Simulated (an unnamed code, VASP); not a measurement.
MgO2: VASP beside the unnamed code

```
Mg O
1.0
     1.60476    0.92651    3.49398
    -1.60476    0.92651    3.49398
     0.00000   -1.85302    3.49398
Mg O
1 2
Cartesian
  0.0000 0.0000 0.0000
  0.0000 0.0000 4.4945
  0.0000 0.0000 5.9874
```

Alike in both runs: task relaxation of cell and atoms; functional PBEsol; k mesh 12 × 12 × 12; occupations gaussian, width 0.02 eV; no spin polarisation.

|  | VASP | unnamed code |
| --- | --- | --- |
| version | VASP 6.6.1 | unnamed code |
| potentials or method | VASP PAW PBE potentials, release 64 (Mg, O) | scalar-relativistic, plane waves, PAW |
| plane-wave cutoff (eV) | 600 | 520 |
| valence electrons in the cell | 14 | 22 |

|  | VASP | unnamed code | unnamed code less VASP |
| --- | --- | --- | --- |
| gap on the k mesh at the Fermi level, each at its own relaxed structure (eV) | 2.40 | 2.49 | +0.088 |
| relaxed volume (Å³/atom) | 9.97 | 10.02 | +0.047 |
| relaxed length of the cell vector where the two differ most in proportion (Å) | 3.909 | 3.911 | +0.0021 |

VASP's potentials were made for PBE, not for PBEsol, and the unnamed code warns of the same on its side. VASP's potentials hold 14 valence electrons a cell and the unnamed code's 22, so a difference there can come from the potentials and not from the codes.

How long it took:

|  | VASP | unnamed code |
| --- | --- | --- |
| wall time | not given | 32 s |
| run on | 1 core | 2 threads |
| processor | AMD EPYC 7R43 (Zen 3) | Arm Neoverse N1 |
| launch command | `mpirun -np 1 vasp_std > vasp.out` | `dft run input.yaml --threads 2 --pin off --max-ram 4096MiB --backend cpu --events-out ev --progress --plain --runs-dir out` |

Each run was timed once on a host shared with other jobs, which can slow it. The unnamed code's time covers its whole relaxation, of 5 steps. The unnamed code was a development build. These times show the scale of the cost.
